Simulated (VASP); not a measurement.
# LuGe (Fm-3m) in VASP: notebook, part 2 of 2

VASP 6.6.1. Earlier steps stand in the parts before.

**3. Relaxation of cell and atoms, PBE**

This run uses another cell than the first one, of 23.50 Å³/atom.

INCAR reads:

```
SYSTEM = LuGe
PREC = Accurate ; ENCUT = 600
EDIFF = 1E-7 ; ISMEAR = -1
SIGMA = 0.1 ; LREAL = .False.
LASPH = .True. ; NELM = 120
ALGO = Normal ; ISIF = 3
LWAVE = .False. ; LCHARG = .False.
GGA = PE ; IBRION = 2
NSW = 60 ; EDIFFG = -0.03
GGA_COMPAT = .False. ; NELMIN = 4
```

KPOINTS reads:

```
Automatic mesh
0
Gamma
  10 10 10
  0 0 0
```

POSCAR reads:

```
LuGe
1.0
    0.0000000000      2.8642770000      2.8642770000
    2.8642770000      0.0000000000      2.8642770000
    2.8642770000      2.8642770000      0.0000000000
Lu Ge
1 1
Direct
    0.5000000000      0.5000000000      0.5000000000
    0.0000000000      0.0000000000      0.0000000000
```

Potentials or basis: VASP PAW PBE potentials, release 64 (Lu, Ge_d).

Launch:

```sh
> cat potpaw_PBE.64/Lu/POTCAR potpaw_PBE.64/Ge_d/POTCAR > POTCAR
> mpirun -np 1 vasp_std > vasp.out
```

OUTCAR:

```text
SYSTEM = LuGe
   PREC = Accurate
   ENCUT = 600
   EDIFF = 1E-7
   ISMEAR = -1
   LREAL = .False.
   LASPH = .True.
   NELM = 120
   ISIF = 3
   GGA = PE
   IBRION = 2
   NSW = 60
   EDIFFG = -0.03
   NELMIN = 4

 ion  position               nearest neighbor table
   1  0.500  0.500  0.500-   2 2.86   2 2.86   2 2.86   2 2.86   2 2.86   2 2.86
   2  0.000  0.000  0.000-   1 2.86   1 2.86   1 2.86   1 2.86   1 2.86   1 2.86

  LATTYP: Found a face centered cubic cell.
 ALAT       =     5.7285540000

  Lattice vectors:

 A1 = (   0.0000000000,   2.8642770000,   2.8642770000)
 A2 = (   2.8642770000,   0.0000000000,   2.8642770000)
 A3 = (   2.8642770000,   2.8642770000,   0.0000000000)

Analysis of symmetry for initial positions (statically):
=====================================================================
 Subroutine PRICEL returns:
 Original cell was already a primitive cell.

 Routine SETGRP: Setting up the symmetry group for a
 face centered cubic supercell.

[... 164 lines left out ...]
  free energy    TOTEN  =       -10.19359224 eV

  energy without entropy =      -10.14078662  energy(sigma->0) =      -10.16718943

------------------------ aborting loop because EDIFF is reached ----------------------------------------

  FORCE on cell =-STRESS in cart. coord.  units (eV):
  Direction    XX          YY          ZZ          XY          YZ          ZX
  --------------------------------------------------------------------------------------
  -------------------------------------------------------------------------------------
  Total        0.1903029      0.1903029      0.1903029      0.0000000     -0.0000000      0.0000000
  in kB        6.4875521      6.4875521      6.4875521      0.0000000     -0.0000000      0.0000000
  external PRESSURE =       6.4875521 kB  Pullay stress =       0.0000000 kB
[... 59 lines left out ...]
--------------------------------------- Ionic step        3  -------------------------------------------

 number of electron      39.0000012 magnetization

 Free energy of the ion-electron system (eV)
  ---------------------------------------------------
  ext. energy  EPLUGINS =         0.00000000
  ---------------------------------------------------
  free energy    TOTEN  =       -10.19450141 eV

  energy without entropy =      -10.14116791  energy(sigma->0) =      -10.16783466

 E-fermi :   3.1117     XC(G=0): -10.8610

 val. band max:        3.0800362878   @ k =   0.5000   0.4000   0.1000
 cond. band min:       3.2255302373   @ k =   0.4000   0.2000   0.0000
 fundamental gap:      0.1454939495
 Fermi energy:         3.1117284537

 k-point     1 :       0.0000    0.0000    0.0000
  band No.  band energies     occupation
      1     -52.4735      2.00000
      2     -23.1087      2.00000
      3     -23.1087      2.00000
      4     -23.1087      2.00000
      5     -20.1995      2.00000
      6     -20.1995      2.00000
[... 613 lines left out ...]
     22       7.3522      0.00000
     23       7.9580      0.00000

 [... further k-points ...]
[... 5 lines left out ...]
  --------------------------------------------------------------------------------------
  -------------------------------------------------------------------------------------
  Total        0.0041090      0.0041090      0.0041090      0.0000000      0.0000000      0.0000000
  in kB        0.1387426      0.1387426      0.1387426      0.0000000      0.0000000      0.0000000
  external PRESSURE =       0.1387426 kB  Pullay stress =       0.0000000 kB
[... 17 lines left out ...]
  FREE ENERGIE OF THE ION-ELECTRON SYSTEM (eV)
  ---------------------------------------------------
  free  energy   TOTEN  =       -10.1945014081 eV

  energy  without entropy=      -10.1411679093  energy(sigma->0) =      -10.16783466

 reached required accuracy - stopping structural energy minimisation
```

OSZICAR:

```text
N       E                     dE             d eps       ncg     rms          rms(c)
DAV:   1     0.222922452006E+03    0.22292E+03   -0.18941E+04  2782   0.591E+03
DAV:   2     0.180062909371E+02   -0.20492E+03   -0.20249E+03  2192   0.645E+02
DAV:   3    -0.815590796180E+01   -0.26162E+02   -0.25963E+02  2690   0.152E+02
[... 30 lines left out ...]
DAV:   4    -0.101940209899E+02   -0.37598E-03   -0.11356E-03  3195   0.446E-01    0.748E-02
DAV:   5    -0.101944881547E+02   -0.46716E-03   -0.14273E-03  4141   0.212E-01    0.503E-02
DAV:   6    -0.101945001512E+02   -0.11997E-04   -0.73733E-05  2729   0.919E-02    0.107E-02
DAV:   7    -0.101945013083E+02   -0.11571E-05   -0.98850E-06  3389   0.402E-02    0.940E-03
DAV:   8    -0.101945014819E+02   -0.17359E-06   -0.25449E-06  2649   0.213E-02    0.125E-03
DAV:   9    -0.101945014081E+02    0.73771E-07   -0.24624E-07  2253   0.451E-03
   3 F= -.10194501E+02 E0= -.10167835E+02  d E =-.909169E-03
```

CONTCAR:

```text
LuGe
   1.00000000000000
     0.0000000000000000    2.8734371679457520    2.8734371679457520
     2.8734371679457520   -0.0000000000000000    2.8734371679457520
     2.8734371679457520    2.8734371679457520    0.0000000000000000
  Lu              Ge
     1     1
Direct
     0.5000000000000000    0.5000000000000000    0.5000000000000000
     0.0000000000000000    0.0000000000000000    0.0000000000000000

  0.00000000E+00  0.00000000E+00  0.00000000E+00
  0.00000000E+00  0.00000000E+00  0.00000000E+00
```

Wall time 2.2 min (1 thread of Intel Xeon 8481C, shared host); peak memory 0.24 GiB.

Results:

| Property | Result |
| --- | --- |
| Free energy | -10.1945 eV |
| Relaxed volume | 23.72 Å³/atom |
| Relaxed cell | a = 4.064 Å, b = 4.064 Å, c = 4.064 Å, α = 60.00°, β = 60.00°, γ = 60.00° |
| Space group after relaxing (to 0.1 Å) | Fm-3m (No. 225) |
| Energy gained by relaxing | 0.5 meV/atom |
| Ionic steps | 3 |
| Pressure after relaxing | 0.0 GPa |
| Band gap on the k mesh | zero (an odd number of electrons rules out a gap without spin polarisation) |

Step by step:
| step | energy change (eV) | largest force (eV/Å) | pressure (GPa) | volume (Å³) |
| --- | --- | --- | --- | --- |
| 1 | 0.0000 | 0.0000 | 0.65 | 47.00 |
| 2 | -0.0007 | 0.0000 | -0.27 | 47.65 |
| 3 | -0.0009 | 0.0000 | 0.01 | 47.45 |

Final structure:
```cif
data_structure
_symmetry_space_group_name_H-M 'P 1'
_symmetry_Int_Tables_number 1
_cell_length_a 4.0637
_cell_length_b 4.0637
_cell_length_c 4.0637
_cell_angle_alpha 60.000
_cell_angle_beta 60.000
_cell_angle_gamma 60.000
_cell_volume 47.45
loop_
_atom_site_label
_atom_site_type_symbol
_atom_site_fract_x
_atom_site_fract_y
_atom_site_fract_z
_atom_site_occupancy
Lu1 Lu 0.50000 0.50000 0.50000 1
Ge1 Ge 0.00000 0.00000 0.00000 1
```

Caveat: spin-orbit coupling is left out, which moves the levels of the heavy elements; an odd number of electrons without spin polarisation forces a metal; a magnetic or distorted state may lie lower.

The gap in the log of VASP goes by the Fermi energy; the results here count the filled bands.